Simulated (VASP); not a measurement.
# Cs2W3SeO12 (P6_3) in VASP: single point with PBE

Aim: the single point of Cs2W3SeO12 with PBE.

All numbers are computed with VASP 6.6.1; they aren't measurements. Logs are shortened: lines on timing, memory, paths and dates and some standing lists are left out, and cuts for length are marked.

**1. The cell of the first run**

It takes space group P6_3 (No. 173, hexagonal). The conventional cell has a = 7.336 Å, b = 7.336 Å, c = 13.212 Å, α = 90.00°, β = 90.00°, γ = 120.00°. Cs (site symmetry 3) has 18 O at 3.13 to 5.06 Å and 9 W at 4.22 to 4.78 Å and 3 Se at 4.27 Å and 4 Cs at 4.55 to 4.94 Å within 5.1 Å. Within 4.2 Å of Cs (site symmetry 3) lie 18 O at 3.22 to 4.15 Å. Within 2.3 Å of W (site symmetry 1) lie 6 O at 1.74 to 2.22 Å. Within 2.3 Å of Se (site symmetry 3) lie 3 O at 1.74 Å. O (site symmetry 1) has 1 Se at 1.74 Å and 1 W at 2.22 Å within 2.3 Å. O (site symmetry 1) has 2 W at 1.88 to 2.02 Å within 2.5 Å. O (site symmetry 1) has 2 W at 1.86 to 2.00 Å within 2.5 Å. O (site symmetry 1) has 1 W at 1.74 Å within 2.3 Å.

**2. Single point, PBE**

INCAR reads:

```
SYSTEM = Cs2W3SeO12
PREC = Accurate ; ENCUT = 520
EDIFF = 1E-6 ; ISMEAR = 0
SIGMA = 0.02 ; LREAL = Auto
LASPH = .True. ; NELM = 60
ALGO = Normal ; ISIF = 2
LWAVE = .False. ; LCHARG = .False.
GGA = PE ; NBANDS = 162
LUSENCCL = .False.
```

KPOINTS reads:

```
regular mesh
0
Gamma
  6 6 2
  0 0 0
```

POSCAR reads:

```
Cs2W3SeO12
1.0
    7.3364235819      0.0000000000      0.0000000000
   -3.6682117910      6.3535291948      0.0000000000
    0.0000000000      0.0000000000     13.2123392820
Cs W Se O
4 6 2 24
Direct
    0.6666666667      0.3333333333      0.2204271359
    0.3333333333      0.6666666667      0.0946323834
    0.3333333333      0.6666666667      0.7204271359
    0.6666666667      0.3333333333      0.5946323834
    0.8119721793      0.6615652665      0.8947585305
    0.1504069128      0.8119721793      0.3947585305
    0.1880278207      0.3384347335      0.3947585305
    0.6615652665      0.8495930872      0.3947585305
    0.8495930872      0.1880278207      0.8947585305
    0.3384347335      0.1504069128      0.8947585305
    0.0000000000      0.0000000000      0.6781859566
    0.0000000000      0.0000000000      0.1781859566
    0.8770705751      0.1265651219      0.7324255490
    0.7505054533      0.8770705751      0.2324255490
    0.1265651219      0.2494945467      0.2324255490
    0.8734348781      0.7505054533      0.7324255490
    0.2494945467      0.1229294249      0.7324255490
    0.1229294249      0.8734348781      0.2324255490
    0.9102770465      0.4588642500      0.8554678516
    0.4514127965      0.9102770465      0.3554678516
    0.4588642500      0.5485872035      0.3554678516
    0.5411357500      0.4514127965      0.8554678516
    0.5485872035      0.0897229535      0.8554678516
    0.0897229535      0.5411357500      0.3554678516
    0.8724306200      0.7524277333      0.4015996352
    0.1200028867      0.8724306200      0.9015996352
    0.7524277333      0.8799971133      0.9015996352
    0.2475722667      0.1200028867      0.4015996352
    0.8799971133      0.1275693800      0.4015996352
    0.1275693800      0.2475722667      0.9015996352
    0.1907081503      0.7970210913      0.5235999416
    0.3936870591      0.1907081503      0.0235999416
    0.7970210913      0.6063129409      0.0235999416
    0.2029789087      0.3936870591      0.5235999416
    0.6063129409      0.8092918497      0.5235999416
    0.8092918497      0.2029789087      0.0235999416
```

Potentials or basis: VASP PAW PBE potentials, release 64 (Cs_sv, W_sv, Se, O).

Launch:

```
$ cat potpaw_PBE.64/Cs_sv/POTCAR potpaw_PBE.64/W_sv/POTCAR potpaw_PBE.64/Se/POTCAR potpaw_PBE.64/O/POTCAR > POTCAR
$ mpirun -np 1 vasp_std > vasp.out
```

OUTCAR:

```text
SYSTEM = Cs2W3SeO12
   PREC = Accurate
   ENCUT = 520
   EDIFF = 1E-6
   ISMEAR = 0
   LREAL = Auto
   LASPH = .True.
   NELM = 60
   ISIF = 2
   GGA = PE

 ion  position               nearest neighbor table
   1  0.667  0.333  0.220-
   2  0.333  0.667  0.095-
   3  0.333  0.667  0.720-
   4  0.667  0.333  0.595-
   5  0.812  0.662  0.895-  33 1.74  27 1.86  22 1.88  26 2.00  19 2.02  16 2.22
   6  0.150  0.812  0.395-  31 1.74  25 1.86  24 1.88  28 2.00  20 2.02  18 2.22
   7  0.188  0.338  0.395-  34 1.74  28 1.86  21 1.88  29 2.00  24 2.02  15 2.22
   8  0.662  0.850  0.395-  35 1.74  29 1.86  20 1.88  25 2.00  21 2.02  14 2.22
   9  0.850  0.188  0.895-  36 1.74  30 1.86  19 1.88  27 2.00  23 2.02  13 2.22
  10  0.338  0.150  0.895-  32 1.74  26 1.86  23 1.88  30 2.00  22 2.02  17 2.22
  11  0.000  0.000  0.678-  17 1.74  16 1.74  13 1.74
  12  0.000  0.000  0.178-  14 1.74  15 1.74  18 1.74
  13  0.877  0.127  0.732-  11 1.74   9 2.22
  14  0.751  0.877  0.232-  12 1.74   8 2.22
  15  0.127  0.249  0.232-  12 1.74   7 2.22
  16  0.873  0.751  0.732-  11 1.74   5 2.22
  17  0.249  0.123  0.732-  11 1.74  10 2.22
  18  0.123  0.873  0.232-  12 1.74   6 2.22
[... 10 lines left out ...]
  29  0.880  0.128  0.402-   8 1.86   7 2.00
  30  0.128  0.248  0.902-   9 1.86  10 2.00
  31  0.191  0.797  0.524-   6 1.74
  32  0.394  0.191  0.024-  10 1.74
  33  0.797  0.606  0.024-   5 1.74
  34  0.203  0.394  0.524-   7 1.74
  35  0.606  0.809  0.524-   8 1.74
  36  0.809  0.203  0.024-   9 1.74

  LATTYP: Found a hexagonal cell.
 ALAT       =     7.3364235819
 C/A-ratio  =     1.8009237246

  Lattice vectors:

 A1 = (   7.3364235819,   0.0000000000,   0.0000000000)
 A2 = (  -3.6682117910,   6.3535291948,   0.0000000000)
 A3 = (   0.0000000000,   0.0000000000,  13.2123392820)

Analysis of symmetry for initial positions (statically):
=====================================================================
 Subroutine PRICEL returns:
 Original cell was already a primitive cell.

 Routine SETGRP: Setting up the symmetry group for a
 hexagonal supercell.

 Subroutine GETGRP returns: Found  6 space group operations
 (whereof  3 operations were pure point group operations)
 out of a pool of 24 trial point group operations.

The static configuration has the point symmetry C_3 .
 The point group associated with its full space group is C_6 .

Analysis of symmetry for dynamics (positions and initial velocities):
=====================================================================
 Subroutine PRICEL returns:
 Original cell was already a primitive cell.

 Routine SETGRP: Setting up the symmetry group for a
 hexagonal supercell.

 Subroutine GETGRP returns: Found  6 space group operations
 (whereof  3 operations were pure point group operations)
 out of a pool of 24 trial point group operations.

The dynamic configuration has the point symmetry C_3 .
 The point group associated with its full space group is C_6 .

 Subroutine INISYM returns: Found  6 space group operations
 (whereof  3 operations are pure point group operations),
 and found     1 'primitive' translations

----------------------------------------------------------------------------------------

                                     Primitive cell

  volume of cell :     615.8560

  direct lattice vectors                    reciprocal lattice vectors
     7.336423582  0.000000000  0.000000000     0.136306197  0.078696420 -0.000000000
    -3.668211791  6.353529195  0.000000000     0.000000000  0.157392839  0.000000000
     0.000000000  0.000000000 13.212339282     0.000000000 -0.000000000  0.075686824

  length of vectors
     7.336423582  7.336423582 13.212339282     0.157392839  0.157392839  0.075686824

  position of ions in fractional coordinates (direct lattice)
     0.666666667  0.333333333  0.220427136
     0.333333333  0.666666667  0.094632383
     0.333333333  0.666666667  0.720427136
     0.666666667  0.333333333  0.594632383
     0.811972179  0.661565266  0.894758530
     0.150406913  0.811972179  0.394758530
[... 28 lines left out ...]
     0.606312941  0.809291850  0.523599942
     0.809291850  0.202978909  0.023599942

  ion indices of the primitive-cell ions
   primitive index   ion index
                 1           1
                 2           2
                 3           3
                 4           4
                 5           5
                 6           6
[... 28 lines left out ...]
                35          35
                36          36

----------------------------------------------------------------------------------------

 KPOINTS: regular mesh

Automatic generation of k-mesh.
 Grid dimensions read from file:
 generate k-points for:    6    6    2

 Generating k-lattice:

  Cartesian coordinates                     Fractional coordinates (reciprocal lattice)
     0.022717700  0.013116070 -0.000000000     0.166666667 -0.000000000  0.000000000
     0.000000000  0.026232140  0.000000000     0.000000000  0.166666667  0.000000000
     0.000000000 -0.000000000  0.037843412     0.000000000  0.000000000  0.500000000

  Length of vectors
     0.026232140  0.026232140  0.037843412

  Shift w.r.t. Gamma in fractional coordinates (k-lattice)
     0.000000000  0.000000000  0.000000000

 Subroutine IBZKPT returns following result:
 ===========================================

 Found     16 irreducible k-points:

 Following reciprocal coordinates:
            Coordinates               Weight
  0.000000  0.000000  0.000000      1.000000
  0.166667  0.000000  0.000000      6.000000
  0.333333  0.000000  0.000000      6.000000
  0.500000  0.000000  0.000000      3.000000
  0.166667  0.166667  0.000000      6.000000
  0.333333  0.166667  0.000000      6.000000
[... 8 lines left out ...]
 -0.333333  0.500000  0.500000      6.000000
  0.333333  0.333333  0.500000      2.000000
   k-points           NKPTS =     16   k-points in BZ     NKDIM =     16   number of bands    NBANDS=    162
   number of dos      NEDOS =    301   number of ions     NIONS =     36
   total plane-waves  NPLWV = 307328
   dimension x,y,z NGX =    56 NGY =   56 NGZ =   98
   dimension x,y,z NGXF=   112 NGYF=  112 NGZF=  196
   ions per type =               4   6   2  24
   NGX,Y,Z   is equivalent  to a cutoff of  12.69, 12.69, 12.33 a.u.
   NGXF,Y,Z  is equivalent  to a cutoff of  25.38, 25.38, 24.66 a.u.
 SYSTEM =  Cs2W3SeO12
   PREC   = accura    normal or accurate (medium, high low for compatibility)
   ISTART =      0    job   : 0-new  1-cont  2-samecut
   ICHARG =      2    charge: 1-file 2-atom 10-const
   ISPIN  =      1    spin polarized calculation?
   LNONCOLLINEAR =      F non collinear calculations
   LSORBIT =      F    spin-orbit coupling
   LASPH  =      T    aspherical Exc in radial PAW
   ENCUT  =  520.0 eV  38.22 Ry    6.18 a.u.  13.64 13.64 24.57*2*pi/ulx,y,z
   NELM   =     60;   NELMIN=  2; NELMDL= -5     # of ELM steps
   EDIFF  = 0.1E-05   stopping-criterion for ELM
   LREAL  =      T    real-space projection
   EDIFFG = 0.1E-04   stopping-criterion for IOM
   NSW    =      0    number of steps for IOM
   IBRION =     -1    ionic relax: 0-MD 1-quasi-New 2-CG
   NFREE  =      0    steps in history (QN), initial steepest desc. (CG)
   ISIF   =      2    stress and relaxation
   ISYM   =      2    0-nonsym 1-usesym 2-fastsym
   POTIM  = 0.5000    time-step for ionic-motion
   TEBEG  =    0.0;   TEEND  =   0.0 temperature during run
   PSTRESS=    0.0 pullay stress
   NELECT =     276.0000    total number of electrons
   NUPDOWN=      -1.0000    fix difference up-down
   EMIN   =  10.00;   EMAX   =-10.00  energy-range for DOS
   EFERMI =   0.00;   METHOD = LEGACY
   ISMEAR =     0;   SIGMA  =   0.02  broadening in eV -4-tet -1-fermi 0-gaus
   EFERMI_NEDOS =   21; number of points for ismear=-14 and -15
   IALGO  =     38    algorithm
   IMIX   =      4    mixing-type and parameters
     AMIX     =   0.40;   BMIX     =  1.00
     AMIX_MAG =   1.60;   BMIX_MAG =  1.00
  volume/ion in A,a.u.               =      17.11       115.44
  Fermi-wavevector in a.u.,A,eV,Ry     =   1.252809  2.367465 21.354752  1.569530
  Thomas-Fermi vector in A             =   2.386692
   LORBIT       =      0    0 simple, 1 ext, 2 COOP (PROOUT), +10 PAW based schemes
   GGA     = PE    functional components
   LHFCALC =     F    Hartree Fock is set to
   AEXX    =    0.0000 exact exchange contribution
   IVDW    =     0    specifies the selected vdW correction
   LEPSILON=     F    determine dielectric tensor
   LRPA    =     F    only Hartree local field effects (RPA)
 non-spin polarized calculation
 Gauss-broadening in eV      SIGMA  =   0.02
  energy-cutoff  :      520.00
  volume of cell :      615.86
 maximum number of plane-waves:     16626
 NGX is ok and might be reduce to    56

 number of electron     276.0000046 magnetization

 Free energy of the ion-electron system (eV)
  ---------------------------------------------------
  ext. energy  EPLUGINS =         0.00000000
  ---------------------------------------------------
  free energy    TOTEN  =      -278.83271950 eV

  energy without entropy =     -278.83271950  energy(sigma->0) =     -278.83271950

 E-fermi :   1.0426     XC(G=0):  -9.2743

 val. band max:        0.9521001488   @ k =   0.3333   0.3333   0.0000
 cond. band min:       3.7251808462   @ k =   0.3333   0.3333   0.5000
 fundamental gap:      2.7730806974
 Fermi energy:         1.0425661538

 k-point     1 :       0.0000    0.0000    0.0000
  band No.  band energies     occupation
      1     -73.3988      2.00000
      2     -73.3988      2.00000
      3     -73.3969      2.00000
      4     -73.3969      2.00000
      5     -73.3969      2.00000
      6     -73.3969      2.00000
[... 142 lines left out ...]
    149       5.1917      0.00000
    150       5.2590      0.00000

 k-point     2 :       0.1667    0.0000    0.0000
  band No.  band energies     occupation
      1     -73.3987      2.00000
      2     -73.3987      2.00000
      3     -73.3971      2.00000
      4     -73.3970      2.00000
      5     -73.3969      2.00000
      6     -73.3969      2.00000
[... 2284 lines left out ...]
    149       5.0693      0.00000
    150       5.0693      0.00000
 [bands above 150 left out]

------------------------ aborting loop because EDIFF is reached ----------------------------------------

  FORCE on cell =-STRESS in cart. coord.  units (eV):
  Direction    XX          YY          ZZ          XY          YZ          ZX
  --------------------------------------------------------------------------------------
  -------------------------------------------------------------------------------------
  Total        4.0435126      4.0435126      5.3319733     -0.0000002      0.0000000      0.0000000
  in kB       10.5193823     10.5193823     13.8713715     -0.0000006      0.0000000      0.0000000
  external PRESSURE =      11.6367120 kB  Pullay stress =       0.0000000 kB

 VOLUME and BASIS-vectors are now :
 -----------------------------------------------------------------------------
  energy-cutoff  :      520.00
  volume of cell :      615.86
      direct lattice vectors                 reciprocal lattice vectors
     7.336423582  0.000000000  0.000000000     0.136306197  0.078696420 -0.000000000
    -3.668211791  6.353529195  0.000000000     0.000000000  0.157392839  0.000000000
     0.000000000  0.000000000 13.212339282     0.000000000 -0.000000000  0.075686824

 POSITION                                       TOTAL-FORCE (eV/Angst)
 -----------------------------------------------------------------------------------
      3.66821      2.11784      2.91236        -0.000000      0.000000     -0.003964
     -0.00000      4.23569      1.25032        -0.000000      0.000000     -0.002573
     -0.00000      4.23569      9.51853        -0.000000      0.000000     -0.003964
      3.66821      2.11784      7.85648        -0.000000      0.000000     -0.002573
      3.53021      4.20327     11.82185         0.150013      0.077609     -0.426895
     -1.87504      5.15889      5.21568         0.007796      0.168720     -0.426895
[... 28 lines left out ...]
      1.47951      5.14186      6.91798        -0.076278     -0.069431      0.484455
      5.19274      1.28963      0.31181        -0.098268      0.031344      0.484455
 -----------------------------------------------------------------------------------
    total drift:                               -0.000001     -0.000002      0.017381

  FREE ENERGIE OF THE ION-ELECTRON SYSTEM (eV)
  ---------------------------------------------------
  free  energy   TOTEN  =      -278.8327195040 eV

  energy  without entropy=     -278.8327195040  energy(sigma->0) =     -278.83271950
```

Run time: 11 min. Hardware: 1 × NVIDIA H100 80GB with 1 thread of Intel Xeon Platinum 8481C at 2.70GHz (Sapphire Rapids), shared host; peak memory 2.1 GiB.

What came out:

```yaml
Free_energy: -278.8327 eV
Pressure: 1.2 GPa
Largest_force: 0.495 eV/Å
Band_gap_on_the_k_mesh: 2.77 eV
```

Forces on the atoms (eV/Å):
```
Cs   0.000  0.000 -0.004
Cs   0.000  0.000 -0.003
Cs   0.000  0.000 -0.004
Cs   0.000  0.000 -0.003
W    0.150  0.078 -0.427
W    0.008  0.169 -0.427
W   -0.150 -0.078 -0.427
W    0.142 -0.091 -0.427
W   -0.008 -0.169 -0.427
W   -0.142  0.091 -0.427
Se   0.000  0.000 -0.242
Se   0.000  0.000 -0.242
O   -0.126  0.073  0.057
O   -0.126 -0.072  0.057
O    0.001  0.145  0.057
O   -0.001 -0.145  0.057
O    0.126  0.072  0.057
O    0.126 -0.073  0.057
O   -0.006  0.138 -0.061
O   -0.123  0.063 -0.061
O    0.116  0.075 -0.061
O   -0.116 -0.075 -0.061
O    0.123 -0.063 -0.061
O    0.006 -0.138 -0.061
O   -0.135 -0.067  0.028
O   -0.009 -0.150  0.028
O   -0.126  0.083  0.028
O    0.126 -0.083  0.028
O    0.009  0.150  0.028
O    0.135  0.067  0.028
O    0.098 -0.031  0.484
O    0.076  0.069  0.484
O    0.022 -0.101  0.484
O   -0.022  0.101  0.484
O   -0.076 -0.069  0.484
O   -0.098  0.031  0.484
```

Stress tensor (GPa, compression positive):
```
1.05 0.00 0.00
0.00 1.05 0.00
0.00 0.00 1.39
```

Caveat: spin-orbit coupling is left out, which moves the levels of the heavy elements.
